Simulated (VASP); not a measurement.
A run of VASP 6.6.1 is set up as follows.

The input POSCAR:

```
InSb3
1.0
    4.4929041155      0.0000000000      0.0000000000
    0.0000000000      4.4929041155      0.0000000000
    0.0000000000      0.0000000000      4.4929041155
In Sb
1 3
Direct
    0.0000000000      0.0000000000      0.0000000000
    0.0000000000      0.5000000000      0.5000000000
    0.5000000000      0.0000000000      0.5000000000
    0.5000000000      0.5000000000      0.0000000000
```

INCAR.step1

```
SYSTEM = InSb3
PREC = Accurate ; ENCUT = 550
ISMEAR = -1 ; SIGMA = 0.01
LREAL = .False. ; LASPH = .True.
NELM = 120 ; NBANDS = 22
GGA = PE ; ALGO = Normal
EDIFF = 1E-5 ; LWAVE = .True.
LCHARG = .False. ; GGA_COMPAT = .False.
```

INCAR.step2

```
SYSTEM = InSb3
PREC = Accurate ; ENCUT = 550
EDIFF = 1E-6 ; ISMEAR = -1
SIGMA = 0.01 ; LREAL = .False.
LASPH = .True. ; NELM = 120
ALGO = Normal ; ISIF = 2
LWAVE = .False. ; LCHARG = .True.
METAGGA = R2SCAN ; LMIXTAU = .True.
LELF = .True. ; LVHAR = .True.
NBANDS = 22 ; ISTART = 1
GGA_COMPAT = .False.
```

The input KPOINTS:

```
regular mesh
0
Gamma
  3 3 3
  0 0 0
```

Potentials or basis: VASP PAW PBE potentials, release 64 (In_d, Sb).

The run is started by

```bash
$ cat potpaw_PBE.64/In_d/POTCAR potpaw_PBE.64/Sb/POTCAR > POTCAR
$ cp INCAR.step1 INCAR
$ mpirun -np 1 vasp_std > vasp.out
$ cp INCAR.step2 INCAR
$ mpirun -np 1 vasp_std > vasp.out
```

(1) Predict the band gap on the k mesh.

(2) Predict the pressure.

## Answers

(1) zero (bands 14 and 15 overlap by 2.29 eV).

(2) 15.1 GPa.

Caveat: the k points lie up to 0.47 Å⁻¹ apart, too coarse for converged energies and pressures of a metal; the PAW data sets were made with another functional, which shifts forces and pressure a little; spin-orbit coupling is left out, which moves the levels of the heavy elements.

Timing: the r2SCAN single point behind this (4 atoms in its input) took 70 s on one MPI rank of Intel Xeon 8481C. The host was shared with other jobs, which can slow a run.
